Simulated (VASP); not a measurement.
The system is Ti3C.

```xyz
4
Lattice="0.0000 3.1192 3.1192 3.1192 0.0000 3.1192 3.1192 3.1192 0.0000" Properties=species:S:1:pos:R:3 pbc="T T T"
Ti    1.5596    1.5596    1.5596
Ti    4.6788    4.6788    4.6788
Ti    3.1192    3.1192    3.1192
C     0.0000    0.0000    0.0000
```

The cell was generated, and may not be a known phase.

| Quantity | Value |
| --- | --- |
| Program | VASP 6.6.1 |
| Task | relaxation of cell and atoms |
| Functional | PBE |
| Potentials or basis | VASP PAW PBE potentials, release 64 (Ti_sv, C) |
| Cutoff | 600 eV |
| k mesh | 5 × 5 × 5 |
| Occupations | gaussian, width 0.2 eV |
| Spin | no spin polarisation |

At the start: pressure -16.6 GPa; volume 15.17 Å³/atom.

Where does the relaxation end?

Over 3 steps the energy falls by 148.2 meV/atom and the volume is 12.73 Å³/atom (-16.1 %); space group Fm-3m (No. 225, to 0.1 Å) before and after.

The path:
```tsv
step	energy change (eV)	largest force (eV/Å)	pressure (GPa)	volume (Å³)
1	0.0000	0.0000	-16.60	60.70
2	-0.5033	0.0000	9.64	47.91
3	-0.5927	0.0000	0.23	50.94
```

Final structure:
```
CELL_PARAMETERS angstrom
0.00000 2.94216 2.94216
2.94216 0.00000 2.94216
2.94216 2.94216 0.00000
ATOMIC_POSITIONS crystal
Ti 0.25000 0.25000 0.25000
Ti 0.75000 0.75000 0.75000
Ti 0.50000 0.50000 0.50000
C 0.00000 0.00000 0.00000
```

Caveat: the volume moved by over 15 % at a fixed basis, so the end points are rough.

Time and hardware: the PBE cell relaxation behind this (4 atoms in its input) took 61 s of wall time on one MPI rank of Intel Xeon (Emerald Rapids). The command was `mpirun -np 1 vasp_std > vasp.out`. The host was shared with other jobs, which can slow a run.
